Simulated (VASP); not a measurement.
Wanted: the native input for a VASP 6.6.1 run.

```yaml
Task: single point
Functional: PBE0
Potentials_or_basis: VASP PAW PBE potentials, release 64 (As_d)
Cutoff: 400 eV
k_mesh: 4 × 4 × 4
Occupations: fermi-dirac, width 0.05 eV
Spin: no spin polarisation
Dipole_correction: no
Grid_for_exact_exchange_PRECFOCK: Normal
Further_INCAR_settings: ALGO = Normal; EDIFF = 1e-06; NBANDS = 22
Share_of_exact_exchange: 0.25
```

The system is As.

```
As
1.0
     1.90555    1.10017    3.56030
    -1.90555    1.10017    3.56030
     0.00000   -2.20034    3.56030
As
2
Direct
  0.22600 0.22600 0.22600
  0.77400 0.77400 0.77400
```

The input as run:

POSCAR

```
As
1.0
    1.9055470646      1.1001681106      3.5603049553
   -1.9055470646      1.1001681106      3.5603049553
    0.0000000000     -2.2003362214      3.5603049553
As
2
Direct
    0.2260000000      0.2260000000      0.2260000000
    0.7740000000      0.7740000000      0.7740000000
```

INCAR.step1

```
PREC = Accurate
ENCUT = 400
EDIFF = 1E-5
ISMEAR = -1
SIGMA = 0.05
LREAL = F
LASPH = T
NELM = 120
ALGO = Normal
ISIF = 2
LWAVE = T
LCHARG = F
GGA = PE
NBANDS = 22
GGA_COMPAT = F
```

INCAR.step2

```
PREC = Accurate
ENCUT = 400
EDIFF = 1E-6
ISMEAR = -1
SIGMA = 0.05
LREAL = F
LASPH = T
NELM = 120
ALGO = Normal
ISIF = 2
LWAVE = F
LCHARG = F
GGA = PE
LHFCALC = T
AEXX = 0.25
PRECFOCK = Normal
ISTART = 1
NBANDS = 22
GGA_COMPAT = F
```

KPOINTS

```
Automatic mesh
0
Gamma
  4 4 4
```

Potentials or basis: VASP PAW PBE potentials, release 64 (As_d).

Run with:

```bash
$ cat potpaw_PBE.64/As_d/POTCAR > POTCAR
$ cp INCAR.step1 INCAR
$ mpirun -np 1 vasp_std > vasp.out
$ cp INCAR.step2 INCAR
$ mpirun -np 1 vasp_std > vasp.out
```

It gave:

```json
{
 "Pressure": "-2.2 GPa",
 "Largest force": "0.427 eV/Å",
 "Band gap on the k mesh": "1.13 eV (least direct gap 1.17 eV)"
}
```

Caveat: the k points lie up to 0.50 Å⁻¹ apart; the PAW data sets were made with another functional, which shifts forces and pressure a little.

It took 22 min on 1 thread of Intel(R) Xeon(R) Platinum 8259CL CPU @ 2.50GHz (Skylake/Cascade Lake), on a shared host, peak memory 0.16 GiB.
